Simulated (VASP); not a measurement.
Here is a VASP 6.6.1 calculation.

Contents of INCAR:

```
SYSTEM = PaS2
  ALGO = Fast
  EDIFF = 1E-6
  ENCUT = 520
  GGA = PE
  ISIF = 2
  ISMEAR = 0
  ISPIN = 2
  LASPH = .True.
  LCHARG = .True.
  LELF = .True.
  LMAXMIX = 6
  LORBIT = 11
  LREAL = .False.
  LVHAR = .True.
  LWAVE = .False.
  MAGMOM = 1 0 0
  NBANDS = 24
  NELM = 150
  PREC = Accurate
  SIGMA = 0.05
```

Contents of KPOINTS:

```
k-points
0
Gamma
  6 6 6
  0 0 0
```

The input POSCAR:

```
PaS2
1.0
    2.1026681530      1.2139760241      6.3571577403
   -2.1026681530      1.2139760241      6.3571577403
    0.0000000000     -2.4279520482      6.3571577403
Pa S
1 2
Direct
    0.0000000000      0.0000000000      0.0000000000
    0.2520000000      0.2520000000      0.2520000000
    0.7480000000      0.7480000000      0.7480000000
```

Potentials or basis: VASP PAW PBE potentials, release 64 (Pa, S).

The run is started by

```console
$ cat potpaw_PBE.64/Pa/POTCAR potpaw_PBE.64/S/POTCAR > POTCAR
$ mpirun -np 1 vasp_std > vasp.out
```

(1) What does it give for the net moment?

(2) What does it give for the site moments?

## Answers

(1) 1.00 μB per cell.

(2) Pa +0.98; S -0.04 μB.

Caveat: the cell stands under tension.

The PBE single point behind this (3 atoms in its input) took 23 min (wall time) on one MPI rank of AMD EPYC 7R43 (Zen 3). The host was shared, so the time is rough.
